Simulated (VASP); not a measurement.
Write the native input for VASP 6.6.1 that does the following.

- Task: relaxation of cell and atoms
- Functional: PBE
- Potentials or basis: VASP PAW PBE potentials, release 64 (Cd, Hg, O)
- Cutoff: 600 eV
- k mesh: 8 × 8 × 8
- Occupations: gaussian, width 0.1 eV
- Spin: no spin polarisation
- Dipole correction: no
- Further INCAR settings: ALGO = Normal; EDIFF = 1e-07; IBRION = 2; EDIFFG = -0.01; NSW = 100; ISIF = 3

The structure of Cd3HgO4 lies in POSCAR:

```
Cd3HgO4
1.0
    4.8089572000      0.0000000000      0.0000000000
    0.0000000000      4.8089572000      0.0000000000
    0.0000000000      0.0000000000      4.8089572000
Cd Hg O
3 1 4
Direct
    0.5000000000      0.0000000000      0.5000000000
    0.5000000000      0.5000000000      0.0000000000
    0.0000000000      0.5000000000      0.5000000000
    0.0000000000      0.0000000000      0.0000000000
    0.0000000000      0.5000000000      0.0000000000
    0.5000000000      0.5000000000      0.5000000000
    0.0000000000      0.0000000000      0.5000000000
    0.5000000000      0.0000000000      0.0000000000
```

One way to write it, as run:

INCAR

```
PREC = Accurate
ENCUT = 600
EDIFF = 1E-7
ISMEAR = 0
SIGMA = 0.1
LREAL = False
LASPH = True
NELM = 60
ALGO = Normal
ISIF = 3
LWAVE = False
LCHARG = False
GGA = PE
IBRION = 2
NSW = 100
EDIFFG = -0.01
```

KPOINTS

```
Automatic mesh
0
Gamma
  8 8 8
```

Potentials or basis: VASP PAW PBE potentials, release 64 (Cd, Hg, O).

Launch:

```bash
$ cat potpaw_PBE.64/Cd/POTCAR potpaw_PBE.64/Hg/POTCAR potpaw_PBE.64/O/POTCAR > POTCAR
$ mpirun -np 1 vasp_std > vasp.out
```

It gave:

```yaml
Relaxed_volume: 14.01 Å³/atom
Relaxed_cell: a = 4.822 Å, b = 4.822 Å, c = 4.822 Å, α = 90.00°, β = 90.00°, γ = 90.00°
Space_group_after_relaxing_to_0.1_Å: Pm-3m (No. 221)
Energy_gained_by_relaxing: 0.3 meV/atom
Ionic_steps: 3
Pressure_after_relaxing: 0.0 GPa
Band_gap_on_the_k_mesh: zero (bands 36 and 37 overlap by 1.78 eV)
```

Caveat: spin-orbit coupling is left out, which moves the levels of the heavy elements.

Wall time 6.8 min on 1 thread of Intel(R) Xeon(R) Platinum 8488C (Sapphire Rapids) (shared host), peak memory 0.36 GiB.
